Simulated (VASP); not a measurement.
# BiMo2 (Fd-3m) in VASP: notebook

The runs below take BiMo2 through single point, relaxation of cell and atoms, with PBE.

Everything below comes from runs of VASP 6.6.1. Logs are shortened: lines on timing, memory, paths and dates and some standing lists are left out, and cuts for length are marked.

## Step 1: The cell of the first run

Symmetry: Fd-3m, No. 227, cubic system. The conventional cell has a = 7.756 Å, b = 7.756 Å, c = 7.756 Å, α = 90.00°, β = 90.00°, γ = 90.00°. Bi (site symmetry -43m) has 12 Mo at 3.22 Å and 4 Bi at 3.36 Å within 4.2 Å. Mo (site symmetry -3m) has 6 Mo at 2.74 Å and 6 Bi at 3.22 Å within 3.6 Å.

## Step 2: Single point, PBE

Input file INCAR:

```
ALGO = Fast ; EDIFF = 1E-6
ENCUT = 520 ; GGA = PE
ISIF = 2 ; ISMEAR = 0
LASPH = True ; LCHARG = False
LREAL = False ; LWAVE = False
NBANDS = 52 ; NELM = 100
PREC = Accurate ; SIGMA = 0.1
```

Input file KPOINTS:

```
k-points
0
Gamma
  8 8 8
```

Input file POSCAR:

```
BiMo2
1.0
    0.0000000000      3.8779942072      3.8779942072
    3.8779942072      0.0000000000      3.8779942072
    3.8779942072      3.8779942072      0.0000000000
Bi Mo
2 4
Direct
    0.5000000000      0.5000000000      0.5000000000
    0.7500000000      0.7500000000      0.7500000000
    0.1250000000      0.1250000000      0.1250000000
    0.6250000000      0.1250000000      0.1250000000
    0.1250000000      0.1250000000      0.6250000000
    0.1250000000      0.6250000000      0.1250000000
```

Potentials or basis: VASP PAW PBE potentials, release 64 (Bi_d, Mo_sv).

Command:

```
> cat potpaw_PBE.64/Bi_d/POTCAR potpaw_PBE.64/Mo_sv/POTCAR > POTCAR
> mpirun -np 1 vasp_std > vasp.out
```

OUTCAR:

```text
EDIFF = 1E-6
   ENCUT = 520
   GGA = PE
   ISIF = 2
   ISMEAR = 0
   LASPH = True
   LREAL = False
   NELM = 100
   PREC = Accurate

 ion  position               nearest neighbor table
   1  0.500  0.500  0.500-   3 3.22   5 3.22   6 3.22   3 3.22   4 3.22   5 3.22   3 3.22   4 3.22
                             6 3.22   4 3.22   5 3.22   6 3.22   2 3.36   2 3.36   2 3.36   2 3.36
   2  0.750  0.750  0.750-   4 3.22   5 3.22   6 3.22   3 3.22   4 3.22   6 3.22   3 3.22   4 3.22
                             5 3.22   3 3.22   5 3.22   6 3.22   1 3.36   1 3.36   1 3.36   1 3.36
   3  0.125  0.125  0.125-   4 2.74   5 2.74   6 2.74   5 2.74   6 2.74   4 2.74   1 3.22   2 3.22
                             1 3.22   2 3.22   1 3.22   2 3.22
   4  0.625  0.125  0.125-   3 2.74   5 2.74   6 2.74   3 2.74   5 2.74   6 2.74   2 3.22   1 3.22
                             1 3.22   2 3.22   2 3.22   1 3.22
   5  0.125  0.125  0.625-   3 2.74   3 2.74   4 2.74   6 2.74   6 2.74   4 2.74   1 3.22   2 3.22
                             1 3.22   2 3.22   1 3.22   2 3.22
   6  0.125  0.625  0.125-   3 2.74   5 2.74   3 2.74   4 2.74   5 2.74   4 2.74   2 3.22   1 3.22
                             2 3.22   2 3.22   1 3.22   1 3.22

  LATTYP: Found a face centered cubic cell.
 ALAT       =     7.7559884144

  Lattice vectors:

 A1 = (   0.0000000000,   3.8779942072,   3.8779942072)
 A2 = (   3.8779942072,   0.0000000000,   3.8779942072)
 A3 = (   3.8779942072,   3.8779942072,   0.0000000000)

Analysis of symmetry for initial positions (statically):
=====================================================================
 Subroutine PRICEL returns:
 Original cell was already a primitive cell.

 Routine SETGRP: Setting up the symmetry group for a
 face centered cubic supercell.

 Subroutine GETGRP returns: Found 48 space group operations
 (whereof 24 operations were pure point group operations)
 out of a pool of 48 trial point group operations.

The static configuration has the point symmetry T_d .
 The point group associated with its full space group is O_h .

Analysis of symmetry for dynamics (positions and initial velocities):
=====================================================================
 Subroutine PRICEL returns:
 Original cell was already a primitive cell.

 Routine SETGRP: Setting up the symmetry group for a
 face centered cubic supercell.

 Subroutine GETGRP returns: Found 48 space group operations
 (whereof 24 operations were pure point group operations)
 out of a pool of 48 trial point group operations.

The dynamic configuration has the point symmetry T_d .
 The point group associated with its full space group is O_h .

 Subroutine INISYM returns: Found 48 space group operations
 (whereof 24 operations are pure point group operations),
 and found     1 'primitive' translations

----------------------------------------------------------------------------------------

                                     Primitive cell

  volume of cell :     116.6411

  direct lattice vectors                    reciprocal lattice vectors
     0.000000000  3.877994207  3.877994207    -0.128932632  0.128932632  0.128932632
     3.877994207  0.000000000  3.877994207     0.128932632 -0.128932632  0.128932632
     3.877994207  3.877994207  0.000000000     0.128932632  0.128932632 -0.128932632

  length of vectors
     5.484312003  5.484312003  5.484312003     0.223317869  0.223317869  0.223317869

  position of ions in fractional coordinates (direct lattice)
     0.500000000  0.500000000  0.500000000
     0.750000000  0.750000000  0.750000000
     0.125000000  0.125000000  0.125000000
     0.625000000  0.125000000  0.125000000
     0.125000000  0.125000000  0.625000000
     0.125000000  0.625000000  0.125000000

  ion indices of the primitive-cell ions
   primitive index   ion index
                 1           1
                 2           2
                 3           3
                 4           4
                 5           5
                 6           6

----------------------------------------------------------------------------------------

 KPOINTS: k-points

Automatic generation of k-mesh.
 Grid dimensions read from file:
 generate k-points for:    8    8    8

 Generating k-lattice:

  Cartesian coordinates                     Fractional coordinates (reciprocal lattice)
    -0.016116579  0.016116579  0.016116579     0.125000000  0.000000000  0.000000000
     0.016116579 -0.016116579  0.016116579     0.000000000  0.125000000  0.000000000
     0.016116579  0.016116579 -0.016116579     0.000000000  0.000000000  0.125000000

  Length of vectors
     0.027914734  0.027914734  0.027914734

  Shift w.r.t. Gamma in fractional coordinates (k-lattice)
     0.000000000  0.000000000  0.000000000

 Subroutine IBZKPT returns following result:
 ===========================================

 Found     29 irreducible k-points:

 Following reciprocal coordinates:
            Coordinates               Weight
  0.000000  0.000000  0.000000      1.000000
  0.125000  0.000000  0.000000      8.000000
  0.250000  0.000000  0.000000      8.000000
  0.375000  0.000000  0.000000      8.000000
  0.500000  0.000000  0.000000      4.000000
  0.125000  0.125000  0.000000      6.000000
[... 16 lines left out ...]
  0.500000  0.250000  0.125000     48.000000
 -0.375000  0.250000  0.125000     24.000000
 [... further k-points ...]
   k-points           NKPTS =     29   k-points in BZ     NKDIM =     29   number of bands    NBANDS=     52
   number of dos      NEDOS =    301   number of ions     NIONS =      6
   total plane-waves  NPLWV =  74088
   dimension x,y,z NGX =    42 NGY =   42 NGZ =   42
   dimension x,y,z NGXF=    84 NGYF=   84 NGZF=   84
   ions per type =               2   4
   NGX,Y,Z   is equivalent  to a cutoff of  12.73, 12.73, 12.73 a.u.
   NGXF,Y,Z  is equivalent  to a cutoff of  25.46, 25.46, 25.46 a.u.
 SYSTEM =  unknown system
   PREC   = accura    normal or accurate (medium, high low for compatibility)
   ISTART =      0    job   : 0-new  1-cont  2-samecut
   ICHARG =      2    charge: 1-file 2-atom 10-const
   ISPIN  =      1    spin polarized calculation?
   LNONCOLLINEAR =      F non collinear calculations
   LSORBIT =      F    spin-orbit coupling
   LASPH  =      T    aspherical Exc in radial PAW
   ENCUT  =  520.0 eV  38.22 Ry    6.18 a.u.  10.20 10.20 10.20*2*pi/ulx,y,z
   NELM   =    100;   NELMIN=  2; NELMDL= -5     # of ELM steps
   EDIFF  = 0.1E-05   stopping-criterion for ELM
   LREAL  =      F    real-space projection
[... 7 lines left out ...]
   TEBEG  =    0.0;   TEEND  =   0.0 temperature during run
   PSTRESS=    0.0 pullay stress
   NELECT =      86.0000    total number of electrons
   NUPDOWN=      -1.0000    fix difference up-down
   EMIN   =  10.00;   EMAX   =-10.00  energy-range for DOS
   EFERMI =   0.00;   METHOD = LEGACY
   ISMEAR =     0;   SIGMA  =   0.10  broadening in eV -4-tet -1-fermi 0-gaus
   EFERMI_NEDOS =   21; number of points for ismear=-14 and -15
   IALGO  =     68    algorithm
   IMIX   =      4    mixing-type and parameters
     AMIX     =   0.40;   BMIX     =  1.00
     AMIX_MAG =   1.60;   BMIX_MAG =  1.00
  volume/ion in A,a.u.               =      19.44       131.19
  Fermi-wavevector in a.u.,A,eV,Ry     =   1.478962  2.794834 29.760432  2.187330
  Thomas-Fermi vector in A             =   2.593179
   LORBIT       =      0    0 simple, 1 ext, 2 COOP (PROOUT), +10 PAW based schemes
   GGA     = PE    functional components
   LHFCALC =     F    Hartree Fock is set to
   AEXX    =    0.0000 exact exchange contribution
   IVDW    =     0    specifies the selected vdW correction
   LEPSILON=     F    determine dielectric tensor
   LRPA    =     F    only Hartree local field effects (RPA)
 non-spin polarized calculation
 RMM-DIIS sequential band-by-band and
 Gauss-broadening in eV      SIGMA  =   0.10
  energy-cutoff  :      520.00
  volume of cell :      116.64
 maximum number of plane-waves:      3156
 NGX is ok and might be reduce to    42

 number of electron      86.0000003 magnetization

 Free energy of the ion-electron system (eV)
  ---------------------------------------------------
  ext. energy  EPLUGINS =         0.00000000
  ---------------------------------------------------
  free energy    TOTEN  =       -47.92220426 eV

  energy without entropy =      -47.89427667  energy(sigma->0) =      -47.90824046

 E-fermi :  11.3586     XC(G=0): -12.3133

 val. band max:       11.3107159651   @ k =  -0.2500   0.3750   0.1250
 cond. band min:      11.3631347366   @ k =   0.3750   0.2500   0.1250
 fundamental gap:      0.0524187715
 Fermi energy:        11.3586437286

 k-point     1 :       0.0000    0.0000    0.0000
  band No.  band energies     occupation
      1     -49.6672      2.00000
      2     -49.4529      2.00000
      3     -49.4529      2.00000
      4     -49.4529      2.00000
      5     -24.5390      2.00000
      6     -24.0139      2.00000
[... 44 lines left out ...]
     51      14.5982      0.00000
     52      14.7020      0.00000

 k-point     2 :       0.1250    0.0000    0.0000
  band No.  band energies     occupation
      1     -49.6613      2.00000
      2     -49.4591      2.00000
      3     -49.4529      2.00000
      4     -49.4529      2.00000
      5     -24.5059      2.00000
      6     -24.0041      2.00000
[... 44 lines left out ...]
     51      13.4501      0.00000
     52      14.5227      0.00000

 k-point     3 :       0.2500    0.0000    0.0000
  band No.  band energies     occupation
      1     -49.6452      2.00000
      2     -49.4758      2.00000
      3     -49.4530      2.00000
      4     -49.4530      2.00000
      5     -24.4227      2.00000
      6     -23.9661      2.00000
[... 44 lines left out ...]
     51      13.3512      0.00000
     52      13.5983      0.00000
[... 1046 lines left out ...]
 k-point    23 :       0.5000    0.2500    0.1250
  band No.  band energies     occupation
      1     -49.6104      2.00000
      2     -49.5115      2.00000
      3     -49.4531      2.00000
      4     -49.4531      2.00000
      5     -24.2529      2.00000
      6     -23.9557      2.00000
[... 44 lines left out ...]
     51      13.4177      0.00000
     52      13.8708      0.00000

 k-point    24 :      -0.3750    0.2500    0.1250
  band No.  band energies     occupation
      1     -49.5989      2.00000
      2     -49.5233      2.00000
      3     -49.4531      2.00000
      4     -49.4531      2.00000
      5     -24.2139      2.00000
      6     -23.9312      2.00000
[... 44 lines left out ...]
     51      13.3250      0.00000
     52      13.6214      0.00000

 [... further k-points ...]
[... 5 lines left out ...]
  --------------------------------------------------------------------------------------
  -------------------------------------------------------------------------------------
  Total        0.1414161      0.1414161      0.1414161      0.0000000      0.0000000      0.0000000
  in kB        1.9424863      1.9424863      1.9424863      0.0000000      0.0000000      0.0000000
  external PRESSURE =       1.9424863 kB  Pullay stress =       0.0000000 kB

 VOLUME and BASIS-vectors are now :
 -----------------------------------------------------------------------------
  energy-cutoff  :      520.00
  volume of cell :      116.64
      direct lattice vectors                 reciprocal lattice vectors
     0.000000000  3.877994207  3.877994207    -0.128932632  0.128932632  0.128932632
     3.877994207  0.000000000  3.877994207     0.128932632 -0.128932632  0.128932632
     3.877994207  3.877994207  0.000000000     0.128932632  0.128932632 -0.128932632

 POSITION                                       TOTAL-FORCE (eV/Angst)
 -----------------------------------------------------------------------------------
      3.87799      3.87799      3.87799        -0.000000     -0.000000     -0.000000
      5.81699      5.81699      5.81699         0.000000      0.000000      0.000000
      0.96950      0.96950      0.96950        -0.000000     -0.000000     -0.000000
      0.96950      2.90850      2.90850        -0.000000     -0.000000     -0.000000
      2.90850      2.90850      0.96950        -0.000000     -0.000000     -0.000000
      2.90850      0.96950      2.90850        -0.000000     -0.000000     -0.000000
 -----------------------------------------------------------------------------------
    total drift:                               -0.000000     -0.000000      0.000000

  FREE ENERGIE OF THE ION-ELECTRON SYSTEM (eV)
  ---------------------------------------------------
  free  energy   TOTEN  =       -47.9222042566 eV

  energy  without entropy=      -47.8942766683  energy(sigma->0) =      -47.90824046
```

Run time: 6.9 min. Hardware: 1 thread of Intel Xeon Platinum 8259CL at 2.50GHz (Skylake/Cascade Lake), shared host; peak memory 0.33 GiB.

What came out:

```yaml
Free_energy: -47.9222 eV
Pressure: 0.2 GPa
Band_gap_on_the_k_mesh: zero (bands 43 and 44 overlap by 1.73 eV)
```

Caveat: spin-orbit coupling is left out, which moves the levels of the heavy elements.

## Step 3: Relaxation of cell and atoms, PBE

This run uses another cell than the first one, of 19.38 Å³/atom.

Input file INCAR:

```
PREC = Accurate ; ENCUT = 600
EDIFF = 1E-7 ; ISMEAR = 0
SIGMA = 0.1 ; LREAL = False
LASPH = True ; NELM = 60
ALGO = Fast ; ISIF = 3
LWAVE = False ; LCHARG = False
GGA = PE ; IBRION = 2
NSW = 100 ; EDIFFG = -0.01
```

Input file KPOINTS:

```
Automatic mesh
0
Gamma
  8 8 8
```

POSCAR, as its differences from that of step 2:

```diff
@@ -2,5 +2,5 @@
 1.0
-    0.0000000000      3.8779942072      3.8779942072
-    3.8779942072      0.0000000000      3.8779942072
-    3.8779942072      3.8779942072      0.0000000000
+    0.0000000000      3.8738415872      3.8738415872
+    3.8738415872      0.0000000000      3.8738415872
+    3.8738415872      3.8738415872      0.0000000000
 Bi Mo
```

Potentials or basis: VASP PAW PBE potentials, release 64 (Bi_d, Mo_sv).

Command:

```
> cat potpaw_PBE.64/Bi_d/POTCAR potpaw_PBE.64/Mo_sv/POTCAR > POTCAR
> mpirun -np 1 vasp_std > vasp.out
```

Wall time 19 min (1 thread of Intel Xeon Platinum 8259CL at 2.50GHz (Skylake/Cascade Lake), shared host); peak memory 0.44 GiB.

The run converged. Its results:

* Free energy: -47.9223 eV
* Relaxed volume: 19.46 Å³/atom
* Relaxed cell: a = 5.486 Å, b = 5.486 Å, c = 5.486 Å, α = 60.00°, β = 60.00°, γ = 60.00°
* Space group after relaxing (to 0.1 Å): Fd-3m (No. 227)
* Energy gained by relaxing: 0.2 meV/atom
* Ionic steps: 3
* Pressure after relaxing: 0.0 GPa
* Band gap on the k mesh: zero (bands 43 and 44 overlap by 1.72 eV)

Step by step:
```csv
step,energy change (eV),largest force (eV/Å),pressure (GPa),volume (Å³)
1,0.0000,0.0000,0.67,116.27
2,0.0020,0.0000,-1.11,117.63
3,-0.0010,0.0000,0.00,116.77
```

Final structure:
```xyz
6
Lattice="0.0000 3.8794 3.8794 3.8794 0.0000 3.8794 3.8794 3.8794 0.0000" Properties=species:S:1:pos:R:3 pbc="T T T"
Bi    3.8794    3.8794    3.8794
Bi    5.8191    5.8191    5.8191
Mo    0.9698    0.9698    0.9698
Mo    0.9698    2.9095    2.9095
Mo    2.9095    2.9095    0.9698
Mo    2.9095    0.9698    2.9095
```

Levels at points of the mesh, in eV from the Fermi level:
| k point | band 41 | band 42 | band 43 | band 44 | band 45 | band 46 |
| --- | --- | --- | --- | --- | --- | --- |
| (0.00, 0.00, 0.00) | 0.36 | 1.14 | 1.14 | 1.14 | 1.30 | 1.30 |
| (0.50, 0.00, 0.00) | -0.97 | -0.95 | -0.95 | 0.68 | 0.93 | 1.17 |
| (0.50, 0.50, 0.00) | -0.79 | -0.79 | -0.59 | -0.59 | -0.05 | -0.05 |

Caveat: spin-orbit coupling is left out, which moves the levels of the heavy elements.

The gap in the log of VASP goes by the Fermi energy; the results here count the filled bands.